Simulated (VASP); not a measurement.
# Si4NiPt3 (P1) in VASP: relaxation of cell and atoms with PBE

Aim: the relaxation of cell and atoms of Si4NiPt3 with PBE.

All numbers are computed with VASP 6.6.1; they aren't measurements. Logs are shortened: lines on timing, memory, paths and dates and some standing lists are left out, and cuts for length are marked.

## (1) The cell of the first run

The typed cell holds 8 atoms: a = 4.730 Å, b = 4.803 Å, c = 4.982 Å, α = 87.91°, β = 91.27°, γ = 90.22°.

## (2) Relaxation of cell and atoms, PBE

INCAR

```
ALGO = Normal
EDIFF = 1E-7
EDIFFG = -0.025
ENCUT = 600
GGA = PE
IBRION = 2
ISIF = 3
ISMEAR = 0
LASPH = T
LCHARG = F
LREAL = F
LWAVE = F
NELM = 80
NSW = 80
PREC = Accurate
SIGMA = 0.2
```

KPOINTS

```
k-points
0
Gamma
  4 4 4
```

POSCAR

```
Si4NiPt3
1.0
    4.7295662842     -0.0084878113     -0.0529239504
   -0.0084878113      4.8025922193      0.0876049822
   -0.0546740472      0.0905019163      4.9804178201
Si Ni Pt
4 1 3
Direct
   -0.0365056226      0.0148924929      0.1318618998
    0.4923313150      0.5193622134      0.1931503053
    0.4959545201      0.0009972369      0.8256704385
   -0.0056716646      0.4754429319      0.8432216606
   -0.0125383227     -0.0078574231      0.6815398489
    0.5070242210      0.4838277415      0.6993526339
    0.5164310311     -0.0014795639      0.3230851779
    0.0429745228      0.5148143703      0.3021190349
```

Potentials or basis: VASP PAW PBE potentials, release 64 (Si, Ni, Pt).

Command:

```
$ cat potpaw_PBE.64/Si/POTCAR potpaw_PBE.64/Ni/POTCAR potpaw_PBE.64/Pt/POTCAR > POTCAR
$ mpirun -np 1 vasp_std > vasp.out
```

OUTCAR:

```text
EDIFF = 1E-7
   EDIFFG = -0.025
   ENCUT = 600
   GGA = PE
   IBRION = 2
   ISIF = 3
   ISMEAR = 0
   LASPH = T
   LREAL = F
   NELM = 80
   NSW = 80
   PREC = Accurate

 ion  position               nearest neighbor table
   1  0.963  0.015  0.132-   5 2.26   7 2.34   8 2.54   8 2.60   4 2.60   3 2.66   5 2.74   7 2.76
                             3 2.98   4 3.01
   2  0.492  0.519  0.193-   8 2.21   7 2.42   6 2.47   6 2.52   7 2.56   8 2.65   3 2.90   4 2.91
                             4 2.99   3 3.14
   3  0.496  0.001  0.826-   6 2.38   5 2.45   7 2.48   5 2.50   7 2.51   6 2.59   1 2.66   2 2.90
                             1 2.98   2 3.14
   4  0.994  0.475  0.843-   8 2.31   6 2.40   5 2.48   6 2.54   5 2.58   1 2.60   8 2.71   2 2.91
                             2 2.99   1 3.01
   5  0.987  0.992  0.682-   1 2.26   3 2.45   4 2.48   3 2.50   4 2.58   1 2.74   7 2.82   8 3.04
                             8 3.10   7 3.11   6 3.29
   6  0.507  0.484  0.699-   3 2.38   4 2.40   2 2.47   2 2.52   4 2.54   3 2.59   8 2.92   7 3.05
                             7 3.05   8 3.25   5 3.29
   7  0.516  0.999  0.323-   1 2.34   2 2.42   3 2.48   3 2.51   2 2.56   1 2.76   5 2.82   6 3.05
                             6 3.05   5 3.11   8 3.22   8 3.34   8 3.42
   8  0.043  0.515  0.302-   2 2.21   4 2.31   1 2.54   1 2.60   2 2.65   4 2.71   6 2.92   5 3.04
                             5 3.10   7 3.22   6 3.25   7 3.34   7 3.42

  LATTYP: Found a triclinic cell.
 ALAT       =     4.9815400742
 B/A-ratio  =     0.9642396909
 C/A-ratio  =     0.9494794642
 COS(alpha) =     0.0037652126
 COS(beta)  =     0.0221940098
 COS(gamma) =     0.0364178166

  Lattice vectors:

 A1 = (  -0.0546740472,   0.0905019163,   4.9804178201)
 A2 = (  -0.0084878113,   4.8025922193,   0.0876049822)
 A3 = (  -4.7295662842,   0.0084878113,   0.0529239504)

Analysis of symmetry for initial positions (statically):
=====================================================================
 Subroutine PRICEL returns:
 Original cell was already a primitive cell.

 Routine SETGRP: Setting up the symmetry group for a
 triclinic supercell.

 Subroutine GETGRP returns: Found  1 space group operations
 (whereof  1 operations were pure point group operations)
 out of a pool of  2 trial point group operations.

The static configuration has the point symmetry C_1 .

Analysis of symmetry for dynamics (positions and initial velocities):
=====================================================================
 Subroutine PRICEL returns:
 Original cell was already a primitive cell.

 Routine SETGRP: Setting up the symmetry group for a
 triclinic supercell.

 Subroutine GETGRP returns: Found  1 space group operations
 (whereof  1 operations were pure point group operations)
 out of a pool of  2 trial point group operations.

The dynamic configuration has the point symmetry C_1 .

 Subroutine INISYM returns: Found  1 space group operations
[... 134 lines left out ...]
   GGA     = PE    functional components
   LHFCALC =     F    Hartree Fock is set to
   AEXX    =    0.0000 exact exchange contribution
   IVDW    =     0    specifies the selected vdW correction
   LEPSILON=     F    determine dielectric tensor
   LRPA    =     F    only Hartree local field effects (RPA)
 conjugate gradient relaxation of ions
 non-spin polarized calculation
 Gauss-broadening in eV      SIGMA  =   0.20
  energy-cutoff  :      600.00
  volume of cell :      113.07
 maximum number of plane-waves:      3796
 NGX is ok and might be reduce to    40

--------------------------------------- Ionic step        1  -------------------------------------------

 number of electron      56.0000002 magnetization

 Free energy of the ion-electron system (eV)
  ---------------------------------------------------
  ext. energy  EPLUGINS =         0.00000000
  ---------------------------------------------------
  free energy    TOTEN  =       -48.85063976 eV

  energy without entropy =      -48.80903472  energy(sigma->0) =      -48.82983724

------------------------ aborting loop because EDIFF is reached ----------------------------------------

  FORCE on cell =-STRESS in cart. coord.  units (eV):
  Direction    XX          YY          ZZ          XY          YZ          ZX
  --------------------------------------------------------------------------------------
  -------------------------------------------------------------------------------------
  Total        8.2129618      1.9624456      4.6805789      0.1432901     -2.6811538     -0.1426453
  in kB      116.3713289     27.8063386     66.3201895      2.0303098    -37.9898796     -2.0211740
  external PRESSURE =      70.1659523 kB  Pullay stress =       0.0000000 kB
[... 29 lines left out ...]
--------------------------------------- Ionic step        2  -------------------------------------------

 number of electron      55.9999999 magnetization

 E-fermi :   9.8324     XC(G=0): -11.8293

 val. band max:        9.8304462305   @ k =  -0.0000   0.2500   0.5000
 cond. band min:       9.9115992382   @ k =   0.0000   0.5000   0.5000
 fundamental gap:      0.0811530077
 Fermi energy:         9.8324307950

 k-point     1 :       0.0000    0.0000    0.0000
  band No.  band energies     occupation
      1      -2.7730      2.00000
      2       0.5494      2.00000
      3       0.8424      2.00000
      4       1.4444      2.00000
      5       3.5959      2.00000
      6       3.6277      2.00000
[... 932 lines left out ...]
  FREE ENERGIE OF THE ION-ELECTRON SYSTEM (eV)
  ---------------------------------------------------
  free  energy   TOTEN  =       -49.3805062078 eV

  energy  without entropy=      -49.3405755130  energy(sigma->0) =      -49.36054086

[... ionic steps 4 to 19 ...]

--------------------------------------- Ionic step       20  -------------------------------------------

 number of electron      56.0000003 magnetization

------------------------ aborting loop because EDIFF is reached ----------------------------------------
[... 79 lines left out ...]
--------------------------------------- Ionic step       22  -------------------------------------------

 number of electron      56.0000003 magnetization

 Free energy of the ion-electron system (eV)
  ---------------------------------------------------
  ext. energy  EPLUGINS =         0.00000000
  ---------------------------------------------------
  free energy    TOTEN  =       -49.77432263 eV

  energy without entropy =      -49.75067112  energy(sigma->0) =      -49.76249688

 E-fermi :  11.2877     XC(G=0): -12.2753

 val. band max:       11.1281807889   @ k =   0.0000   0.5000   0.0000
 cond. band min:      11.2971122301   @ k =   0.0000   0.0000   0.2500
 fundamental gap:      0.1689314411
 Fermi energy:        11.2876992487

 k-point     1 :       0.0000    0.0000    0.0000
  band No.  band energies     occupation
      1      -2.2335      2.00000
      2       1.3441      2.00000
      3       1.6522      2.00000
      4       2.1931      2.00000
      5       4.3240      2.00000
      6       4.3242      2.00000
[... 890 lines left out ...]
  FREE ENERGIE OF THE ION-ELECTRON SYSTEM (eV)
  ---------------------------------------------------
  free  energy   TOTEN  =       -49.7743226320 eV

  energy  without entropy=      -49.7506711236  energy(sigma->0) =      -49.76249688

 reached required accuracy - stopping structural energy minimisation
```

It took 24 min on 1 thread of Intel Xeon 6975P-C (Granite Rapids), shared host; peak memory 0.37 GiB.

What came out:

- Free energy: -49.7743 eV
- Relaxed volume: 14.13 Å³/atom
- Relaxed cell: a = 4.779 Å, b = 4.780 Å, c = 4.949 Å, α = 89.97°, β = 90.02°, γ = 90.01°
- Space group after relaxing (to 0.1 Å): P4mm (No. 99)
- Energy gained by relaxing: 115.5 meV/atom
- Ionic steps: 22
- Pressure after relaxing: -0.1 GPa
- Largest force after relaxing: 0.020 eV/Å
- Band gap on the k mesh: zero (bands 28 and 29 overlap by 1.24 eV)

Forces in eV/Å, atoms in the order of the input:
```
Si   0.008  0.018  0.003
Si  -0.010 -0.002  0.004
Si   0.008  0.003  0.007
Si  -0.012 -0.011  0.003
Ni  -0.001  0.001  0.007
Pt   0.003 -0.012  0.006
Pt   0.001 -0.006 -0.014
Pt   0.004  0.009 -0.017
```

Stress tensor (GPa, compression positive):
```
-0.09  0.00  0.04
 0.00 -0.12 -0.03
 0.04 -0.03 -0.19
```

Step by step:
| step | energy change (eV) | largest force (eV/Å) | pressure (GPa) | volume (Å³) |
| --- | --- | --- | --- | --- |
| 1 | 0.0000 | 3.6113 | 7.02 | 113.07 |
| 2 | -0.3453 | 0.6161 | -12.43 | 123.44 |
| 3 | -0.5299 | 0.8173 | -6.38 | 119.06 |
| 4 | -0.8013 | 0.6189 | 1.98 | 112.73 |
| 5 | -0.8014 | 0.6148 | 1.83 | 112.82 |
| 6 | -0.8779 | 0.3800 | 0.03 | 113.23 |
| 7 | -0.8828 | 0.3969 | -0.43 | 113.36 |
| 8 | -0.9033 | 0.2070 | 0.42 | 112.83 |
| 9 | -0.9047 | 0.1890 | 0.72 | 112.66 |
| 10 | -0.9097 | 0.1467 | -0.90 | 113.54 |
| 11 | -0.9098 | 0.1383 | -0.68 | 113.42 |
| 12 | -0.9156 | 0.1140 | -0.20 | 113.13 |
| 13 | -0.9173 | 0.1327 | 0.21 | 112.88 |
| 14 | -0.9201 | 0.0805 | -0.10 | 113.05 |
| 15 | -0.9206 | 0.0856 | -0.28 | 113.15 |
| 16 | -0.9216 | 0.0778 | 0.37 | 112.80 |
| 17 | -0.9216 | 0.0725 | 0.31 | 112.83 |
| 18 | -0.9228 | 0.0487 | 0.07 | 112.96 |
| 19 | -0.9230 | 0.0662 | -0.11 | 113.06 |
| 20 | -0.9234 | 0.0446 | 0.03 | 112.97 |
| 21 | -0.9235 | 0.0338 | 0.12 | 112.91 |
| 22 | -0.9237 | 0.0197 | -0.13 | 113.05 |

Final structure:
```
Si Ni Pt
1.0
     4.77891    0.00011   -0.00033
    -0.00133    4.77983    0.00233
    -0.00177    0.00053    4.94935
Si Ni Pt
4 1 3
Direct
  0.99937 0.99888 0.14432
  0.50084 0.50039 0.16946
  0.49896 0.00043 0.83581
  0.00073 0.50074 0.83598
  0.99967 0.99973 0.67402
  0.50041 0.50058 0.68040
  0.49964 0.00042 0.32994
  0.00037 0.49883 0.33007
```

Caveat: spin-orbit coupling is left out, which moves the levels of the heavy elements. Spin polarisation is off, so any magnetic state and its effect on volume and gap are missing.

The gap in the log of VASP goes by the Fermi energy; the results here count the filled bands.